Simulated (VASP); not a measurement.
Wanted: the native input for a VASP 6.6.1 run.

* Task: single point
* Functional: revPBE
* Potentials or basis: VASP PAW PBE potentials, release 64 (Pt)
* Cutoff: 520 eV
* k mesh: 22 × 22 × 22
* Occupations: fermi-dirac, width 0.05 eV
* Spin: collinear spin
* Starting moments: [1.0] μB
* Dipole correction: no
* Further INCAR settings: ALGO = Normal; EDIFF = 1e-06; NBANDS = 15

The structure of Pt lies in POSCAR:

```
Pt
1.0
    0.0000000000      1.9658894062      1.9658894062
    1.9658894062      0.0000000000      1.9658894062
    1.9658894062      1.9658894062      0.0000000000
Pt
1
Direct
    0.0000000000      0.0000000000      0.0000000000
```

These files were run (other wordings do the same):

INCAR

```
PREC = Accurate
ENCUT = 520
EDIFF = 1E-6
ISMEAR = -1
SIGMA = 0.05
LREAL = False
LASPH = True
NELM = 150
ALGO = Normal
ISIF = 2
LWAVE = False
LCHARG = True
ISPIN = 2
MAGMOM = 1
LORBIT = 11
LMAXMIX = 4
GGA = RE
LELF = True
LVHAR = True
NBANDS = 15
```

KPOINTS

```
regular mesh
0
Gamma
  22 22 22
```

Potentials or basis: VASP PAW PBE potentials, release 64 (Pt).

The run is started by

```console
$ cat potpaw_PBE.64/Pt/POTCAR > POTCAR
$ mpirun -np 1 vasp_std > vasp.out
```

It gave:

```
Pressure                                              : 10.3 GPa
Band gap on the k mesh                                : zero (filled and empty bands overlap)
Net moment                                            : 0.00 μB per cell
Valence electrons inside the program's atomic spheres : Pt 9.28
```

Caveat: the cell stands under pressure; the PAW data sets were made with another functional, which shifts forces and pressure a little; spin-orbit coupling is left out, which moves the levels of the heavy elements.

Run time: 53 s on 1 thread of Intel(R) Xeon(R) 6975P-C (Granite Rapids) (shared host), peak memory 0.24 GiB.
